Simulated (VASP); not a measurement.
# BeH2 (P2_1) in VASP: settings compared, part 2 of 2

VASP 6.6.1.

### 4 Single point, r2SCAN

The input, POSCAR:

```
BeH2
1.0
    6.5625007557      0.0000000000      0.0019642033
    0.0000000000      4.0325777439      0.0000000000
   -3.2050997295      0.0000000000      5.8996664929
Be H
6 12
Direct
    0.4993556306      0.6701398510      0.8855926064
    0.8927416930      0.9556784170      0.5045347703
    0.1083903055      0.3779980568      0.1149917493
    0.8916096945      0.8779980568      0.8850082507
    0.5006443694      0.1701398510      0.1144073936
    0.1072583070      0.4556784170      0.4954652297
    0.6597806522      0.7674642363      0.8093278562
    0.6112501296      0.4432289797      0.0695943518
    0.3887498704      0.9432289797      0.9304056482
    0.3277392058      0.5070459389      0.6886832915
    0.8786067742      0.0674727503      0.6988523130
    0.6722607942      0.0070459389      0.3113167085
    0.9148436032      0.6019413510      0.5060271613
    0.0851563968      0.1019413510      0.4939728387
    0.9497028125      0.1088259437      0.0655615878
    0.0502971875      0.6088259437      0.9344384122
    0.3402193478      0.2674642363      0.1906721438
    0.1213932258      0.5674727503      0.3011476870
```

The input, INCAR.step1:

```
SYSTEM = BeH2
  ALGO = Normal
  EDIFF = 1E-5
  ENCUT = 660
  GGA = PE
  GGA_COMPAT = .FALSE.
  ISMEAR = 0
  LASPH = .TRUE.
  LCHARG = .FALSE.
  LREAL = .FALSE.
  LWAVE = .TRUE.
  NBANDS = 27
  NELM = 120
  PREC = Accurate
  SIGMA = 0.02
```

The input, INCAR.step2:

```
SYSTEM = BeH2
  ALGO = Normal
  EDIFF = 1E-6
  ENCUT = 660
  GGA_COMPAT = .FALSE.
  ISIF = 2
  ISMEAR = 0
  ISTART = 1
  LASPH = .TRUE.
  LCHARG = .FALSE.
  LMIXTAU = .TRUE.
  LREAL = .FALSE.
  LWAVE = .FALSE.
  METAGGA = R2SCAN
  NBANDS = 27
  NELM = 120
  PREC = Accurate
  SIGMA = 0.02
```

The input, KPOINTS:

```
k-points
0
G
  4 6 4
  0 0 0
```

Run with:

```console
> cat potpaw_PBE.64/Be/POTCAR potpaw_PBE.64/H/POTCAR > POTCAR
> cp INCAR.step1 INCAR
> mpirun -np 1 vasp_std > vasp.out
> cp INCAR.step2 INCAR
> mpirun -np 1 vasp_std > vasp.out
```

Wall time 20 min (1 thread of Intel Xeon 8259CL, shared host); peak memory 0.48 GiB.

It converged, with:

```
Free energy            : -68.7194 eV
Pressure               : -0.5 GPa
Largest force          : 0.058 eV/Å
Band gap on the k mesh : 6.22 eV (least direct gap 6.61 eV)
```

Forces in eV/Å, atoms in the order of the input:
```
Be   0.009 -0.010 -0.056
Be  -0.033 -0.009 -0.019
Be   0.017  0.022  0.030
Be  -0.017  0.022 -0.030
Be  -0.009 -0.010  0.056
Be   0.033 -0.009  0.019
H    0.003  0.001  0.026
H   -0.026 -0.002 -0.025
H    0.026 -0.002  0.025
H   -0.023  0.004  0.014
H    0.023 -0.027  0.010
H    0.023  0.004 -0.014
H    0.048  0.014  0.002
H   -0.048  0.014 -0.002
H    0.030  0.007 -0.023
H   -0.030  0.007  0.023
H   -0.003  0.001 -0.026
H   -0.023 -0.027 -0.010
```

Stress tensor (GPa, compression positive):
```
-0.61  0.00 -0.03
 0.00 -0.41  0.00
-0.03  0.00 -0.48
```

Levels at points of the mesh, in eV from the valence-band top:
```tsv
k point	band 8	band 9	band 10	band 11	band 12	band 13	band 14	band 15	band 16	band 17
(0.00, 0.00, 0.00)	-1.04	-0.54	-0.07	-0.02	0.00	6.69	7.47	8.05	8.47	8.65
(0.50, 0.00, 0.00)	-0.97	-0.76	-0.60	-0.19	-0.13	6.48	6.77	7.19	8.13	8.30
(0.00, 0.50, 0.00)	-1.72	-1.37	-1.37	-1.09	-1.09	6.38	6.38	7.92	7.92	8.76
(0.50, 0.50, 0.00)	-1.71	-0.89	-0.89	-0.56	-0.56	6.80	6.80	7.07	7.07	8.15
(0.00, 0.00, 0.50)	-0.80	-0.76	-0.57	-0.46	-0.40	6.53	7.11	7.59	7.73	8.52
(0.50, 0.00, 0.50)	-0.85	-0.73	-0.52	-0.38	-0.19	6.64	7.27	7.47	8.04	8.17
(0.00, 0.50, 0.50)	-1.43	-0.89	-0.89	-0.76	-0.76	6.50	6.50	7.02	7.02	8.08
(0.50, 0.50, 0.50)	-1.59	-1.01	-1.01	-0.49	-0.49	6.86	6.86	7.12	7.12	8.00
```

Caveat: the PAW data sets were made with another functional, which shifts forces and pressure a little.

### 5 Relaxation of cell and atoms, PBE

The input, INCAR:

```
SYSTEM = BeH2
  ALGO = Normal
  EDIFF = 1E-7
  EDIFFG = -0.001
  ENCUT = 600
  GGA = PE
  GGA_COMPAT = .FALSE.
  IBRION = 2
  ISIF = 3
  ISMEAR = 0
  LASPH = .TRUE.
  LCHARG = .FALSE.
  LREAL = .FALSE.
  LWAVE = .FALSE.
  NELM = 120
  NELMIN = 4
  NSW = 80
  PREC = Accurate
  SIGMA = 0.01
```

KPOINTS is that of step 4.

POSCAR is that of step 4.

Potentials or basis: VASP PAW PBE potentials, release 64 (Be, H).

Run with:

```console
> cat potpaw_PBE.64/Be/POTCAR potpaw_PBE.64/H/POTCAR > POTCAR
> mpirun -np 1 vasp_std > vasp.out
```

OUTCAR:

```text
SYSTEM = BeH2
   EDIFF = 1E-7
   EDIFFG = -0.001
   ENCUT = 600
   GGA = PE
   IBRION = 2
   ISIF = 3
   ISMEAR = 0
   LASPH = .TRUE.
   LREAL = .FALSE.
   NELM = 120
   NELMIN = 4
   NSW = 80
   PREC = Accurate

 ion  position               nearest neighbor table
   1  0.499  0.670  0.886-  10 1.42   8 1.43   9 1.43   7 1.43
   2  0.893  0.956  0.505-  12 1.42  11 1.42  14 1.43  13 1.43
   3  0.108  0.378  0.115-  17 1.43  16 1.43  15 1.43  18 1.43
   4  0.892  0.878  0.885-   7 1.43  15 1.43  16 1.43  11 1.43
   5  0.501  0.170  0.114-  12 1.42   9 1.43   8 1.43  17 1.43
   6  0.107  0.456  0.495-  10 1.42  18 1.42  13 1.43  14 1.43
   7  0.660  0.767  0.809-   4 1.43   1 1.43
   8  0.611  0.443  0.070-   1 1.43   5 1.43
   9  0.389  0.943  0.930-   5 1.43   1 1.43
  10  0.328  0.507  0.689-   1 1.42   6 1.42
  11  0.879  0.067  0.699-   2 1.42   4 1.43
  12  0.672  0.007  0.311-   5 1.42   2 1.42
  13  0.915  0.602  0.506-   6 1.43   2 1.43
  14  0.085  0.102  0.494-   2 1.43   6 1.43
  15  0.950  0.109  0.066-   4 1.43   3 1.43
  16  0.050  0.609  0.934-   3 1.43   4 1.43
  17  0.340  0.267  0.191-   3 1.43   5 1.43
  18  0.121  0.567  0.301-   6 1.42   3 1.43

  LATTYP: Found a simple monoclinic cell.
 ALAT       =     6.5625010497
 B/A-ratio  =     0.6144879389
 C/A-ratio  =     1.0230961383
 COS(beta)  =    -0.4771076294

  Lattice vectors:

[... 365 lines left out ...]

  energy  without entropy=      -63.7891656380  energy(sigma->0) =      -63.78916564

[... ionic steps 4 to 18 ...]

--------------------------------------- Ionic step       19  -------------------------------------------

 number of electron      23.9999999 magnetization

------------------------ aborting loop because EDIFF is reached ----------------------------------------
[... 99 lines left out ...]
--------------------------------------- Ionic step       21  -------------------------------------------

 number of electron      23.9999999 magnetization

 Free energy of the ion-electron system (eV)
  ---------------------------------------------------
  ext. energy  EPLUGINS =         0.00000000
  ---------------------------------------------------
  free energy    TOTEN  =       -63.78921403 eV

  energy without entropy =      -63.78921403  energy(sigma->0) =      -63.78921403

 E-fermi :  -2.5817     XC(G=0):  -7.5920

 val. band max:       -2.6447806827   @ k =   0.0000   0.0000   0.0000
 cond. band min:       3.1170105216   @ k =   0.0000   0.3333   0.0000
 fundamental gap:      5.7617912043
 Fermi energy:        -2.5816809880

 k-point     1 :       0.0000    0.0000    0.0000
  band No.  band energies     occupation
      1      -8.9052      2.00000
      2      -6.5702      2.00000
      3      -6.4345      2.00000
      4      -5.8064      2.00000
      5      -5.6811      2.00000
      6      -4.9666      2.00000
[... 589 lines left out ...]
     21       6.6419      0.00000
     22       6.9120      0.00000

 [... further k-points ...]

------------------------ aborting loop because EDIFF is reached ----------------------------------------

  FORCE on cell =-STRESS in cart. coord.  units (eV):
  Direction    XX          YY          ZZ          XY          YZ          ZX
  --------------------------------------------------------------------------------------
  -------------------------------------------------------------------------------------
  Total       -0.0013429     -0.0014545     -0.0012468      0.0000000      0.0000000      0.0001083
  in kB       -0.0137900     -0.0149356     -0.0128029      0.0000000      0.0000000      0.0011120
  external PRESSURE =      -0.0138429 kB  Pullay stress =       0.0000000 kB
[... 33 lines left out ...]
  FREE ENERGIE OF THE ION-ELECTRON SYSTEM (eV)
  ---------------------------------------------------
  free  energy   TOTEN  =       -63.7892140278 eV

  energy  without entropy=      -63.7892140278  energy(sigma->0) =      -63.78921403

 reached required accuracy - stopping structural energy minimisation
```

OSZICAR:

```text
N       E                     dE             d eps       ncg     rms          rms(c)
DAV:   1     0.240311801070E+02    0.24031E+02   -0.98019E+03  1760   0.977E+02
DAV:   2    -0.629471266220E+02   -0.86978E+02   -0.83431E+02  2226   0.155E+02
DAV:   3    -0.675284736888E+02   -0.45813E+01   -0.45674E+01  2368   0.376E+01
[... 128 lines left out ...]
       N       E                     dE             d eps       ncg     rms          rms(c)
DAV:   1    -0.637892141593E+02   -0.13134E-05   -0.28526E-04  1772   0.105E-01    0.498E-03
DAV:   2    -0.637892142293E+02   -0.69989E-07   -0.42890E-06  2256   0.122E-02    0.312E-03
DAV:   3    -0.637892140302E+02    0.19913E-06   -0.21891E-07  2166   0.366E-03    0.594E-04
DAV:   4    -0.637892140278E+02    0.23962E-08   -0.12326E-07  1198   0.197E-03
  21 F= -.63789214E+02 E0= -.63789214E+02  d E =-.190639E-05
```

CONTCAR:

```text
BeH2
   1.00000000000000
     6.5598273977982915    0.0000000000000000    0.0025422470690034
     0.0000000000000000    4.0313998998260132    0.0000000000000000
    -3.2032740666353403    0.0000000000000000    5.8985966297257892
  Be              H
     6    12
Direct
     0.4993359908734705    0.6701521448587577    0.8855276653679860
     0.8927536504069596    0.9555979593728955    0.5045909567761044
     0.1083413608426337    0.3782014069880408    0.1150059678614216
     0.8916586391573661    0.8782014069880409    0.8849940321385785
     0.5006640091265292    0.1701521448587580    0.1144723346320143
     0.1072463495930405    0.4555979593728955    0.4954090432238956
[... 10 lines left out ...]
     0.3405232659715241    0.2678376000207852    0.1912701443821304
     0.1210278662025482    0.5684565730674210    0.3009264681922321

  0.00000000E+00  0.00000000E+00  0.00000000E+00
  0.00000000E+00  0.00000000E+00  0.00000000E+00
  0.00000000E+00  0.00000000E+00  0.00000000E+00
  0.00000000E+00  0.00000000E+00  0.00000000E+00
  0.00000000E+00  0.00000000E+00  0.00000000E+00
  0.00000000E+00  0.00000000E+00  0.00000000E+00
[... 10 lines left out ...]
  0.00000000E+00  0.00000000E+00  0.00000000E+00
  0.00000000E+00  0.00000000E+00  0.00000000E+00
```

It took 31 min on 1 thread of Intel Xeon 8259CL, shared host; peak memory 0.38 GiB.

What came out:

* Free energy: -63.7892 eV
* Relaxed volume: 8.67 Å³/atom
* Relaxed cell: a = 6.560 Å, b = 4.031 Å, c = 6.712 Å, α = 90.00°, β = 118.48°, γ = 90.00°
* Space group after relaxing (to 0.1 Å): P2_1 (No. 4)
* Energy gained by relaxing: 0.0 meV/atom
* Ionic steps: 21
* Pressure after relaxing: 0.0 GPa
* Band gap on the k mesh: 5.76 eV (least direct gap 6.03 eV)

The path:
```csv
step,energy change (eV),largest force (eV/Å),pressure (GPa),volume (Å³)
1,0.0000,0.0087,0.06,156.15
2,0.0000,0.0051,0.02,156.23
3,-0.0001,0.0046,-0.01,156.29
4,-0.0001,0.0028,-0.01,156.29
5,-0.0001,0.0043,-0.02,156.29
6,-0.0001,0.0032,-0.01,156.26
7,-0.0001,0.0028,-0.01,156.19
8,-0.0001,0.0069,0.00,156.04
9,-0.0001,0.0042,0.00,156.12
10,-0.0001,0.0022,0.00,156.09
11,-0.0001,0.0028,0.00,156.07
12,-0.0001,0.0016,0.00,156.07
13,-0.0001,0.0026,0.00,156.05
14,-0.0001,0.0021,0.00,156.05
15,-0.0001,0.0023,0.00,156.03
16,-0.0001,0.0057,0.00,156.01
17,-0.0001,0.0032,0.00,156.02
18,-0.0001,0.0013,0.00,156.02
19,-0.0001,0.0012,0.00,156.02
20,-0.0001,0.0011,0.00,156.02
21,-0.0001,0.0010,0.00,156.02
```

Final structure:
```cif
data_structure
_symmetry_space_group_name_H-M 'P 1'
_symmetry_Int_Tables_number 1
_cell_length_a 6.5598
_cell_length_b 4.0314
_cell_length_c 6.7123
_cell_angle_alpha 90.000
_cell_angle_beta 118.482
_cell_angle_gamma 90.000
_cell_volume 156.02
loop_
_atom_site_label
_atom_site_type_symbol
_atom_site_fract_x
_atom_site_fract_y
_atom_site_fract_z
_atom_site_occupancy
Be1 Be 0.49934 0.67015 0.88553 1
Be2 Be 0.89275 0.95560 0.50459 1
Be3 Be 0.10834 0.37820 0.11501 1
Be4 Be 0.89166 0.87820 0.88499 1
Be5 Be 0.50066 0.17015 0.11447 1
Be6 Be 0.10725 0.45560 0.49541 1
H1 H 0.65948 0.76784 0.80873 1
H2 H 0.61170 0.44334 0.06984 1
H3 H 0.38830 0.94334 0.93016 1
H4 H 0.32806 0.50607 0.68861 1
H5 H 0.87897 0.06846 0.69907 1
H6 H 0.67194 0.00607 0.31139 1
H7 H 0.91478 0.60144 0.50654 1
H8 H 0.08522 0.10144 0.49346 1
H9 H 0.94968 0.10870 0.06591 1
H10 H 0.05032 0.60870 0.93409 1
H11 H 0.34052 0.26784 0.19127 1
H12 H 0.12103 0.56846 0.30093 1
```

A k mesh can miss the band edges.

### 6 Overview

| task | level | cell | cutoff (eV) | smearing | gap on the mesh (eV) | pressure (GPa) | largest force (eV/Å) |
| --- | --- | --- | --- | --- | --- | --- | --- |
| single point | PBE | a = 6.562, b = 4.033, c = 6.714 Å, angles 90.0, 118.5, 90.0°, 18 atoms | 600 | gaussian 0.01 eV | 5.77 | 0.1 | 0.01 |
| single point | revPBE | a = 6.562, b = 4.033, c = 6.714 Å, angles 90.0, 118.5, 90.0°, 18 atoms | 600 | gaussian 0.01 eV | 5.96 | 1.3 | 0.02 |
| single point | r2SCAN | a = 6.563, b = 4.033, c = 6.714 Å, angles 90.0, 118.5, 90.0°, 18 atoms | 660 | gaussian 0.02 eV | 6.22 | -0.5 | 0.06 |
| relaxation of cell and atoms | PBE | relaxed from a = 6.563, b = 4.033, c = 6.714 Å, angles 90.0, 118.5, 90.0°, 18 atoms | 600 | gaussian 0.01 eV | 5.76 | 0.0 | - |

Alike in all rows: potentials or basis VASP PAW PBE potentials, release 64 (Be, H); no spin polarisation; k mesh 4 × 6 × 4.

On the cell as given the gap runs from 5.77 eV (PBE) to 6.22 eV (r2SCAN). The pressure there spans -0.5 GPa (r2SCAN) to 1.3 GPa (revPBE); a positive pressure means that this level wants a larger cell, a negative one a smaller.

Caveats: the PAW data sets were made with another functional, which shifts forces and pressure a little (at least some runs).

Absolute energies hang on the potentials; compare differences alone.
